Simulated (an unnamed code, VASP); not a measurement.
**CaBe2O3: VASP beside the unnamed code**

```
CELL_PARAMETERS angstrom
2.41672 1.39529 3.63274
-2.41672 1.39529 3.63274
0.00000 -2.79059 3.63274
ATOMIC_POSITIONS crystal
Ca 0.00000 0.00000 0.00000
Be 0.80695 0.80695 0.80695
Be 0.19305 0.19305 0.19305
O 0.00000 0.00000 0.50000
O 0.50000 0.00000 0.00000
O 0.00000 0.50000 0.00000
```

Alike in both runs: task relaxation of cell and atoms; functional PBE; k mesh 6 × 6 × 6; occupations gaussian, width 0.1 eV; no spin polarisation.

```csv
,VASP,unnamed code
version,VASP 6.6.1,unnamed code
potentials or method,"VASP PAW PBE potentials, release 64 (Ca_sv, Be, O), cutoff 600 eV","scalar-relativistic, plane waves, PAW"
valence electrons in the cell,32,32
```

The unnamed code gave:

```
gap on the k mesh at the Fermi level, each at its own relaxed structure (eV) : 0.75
relaxed volume (Å³/atom)                                                     : 15.46
relaxed cell length with the largest relative difference (Å)                 : 4.953
```

Question: What did VASP give for the same quantities?

Answer: gap on the k mesh at the Fermi level, each at its own relaxed structure (eV): 0.74; relaxed volume (Å³/atom): 15.54; relaxed cell length with the largest relative difference (Å): 4.963.

Noted on VASP's run: the volume moved by over 15 %.

Cost of the runs:

|  | VASP | unnamed code |
| --- | --- | --- |
| wall time | not given | 43 s |
| run on | 1 core | 1 thread |
| processor | Intel Xeon 6975P-C (Granite Rapids) | Arm Neoverse V1 |
| launch command | `mpirun -np 1 vasp_std > vasp.out` | `dft run input.yaml --threads 1 --pin off --max-ram 2560MiB --backend cpu --events-out ev --progress --plain --runs-dir out` |

Each run was timed once on a shared host, so it is rough. The unnamed code's time covers its whole relaxation, of 11 steps. The unnamed code was a development build. These times show the scale of the cost.
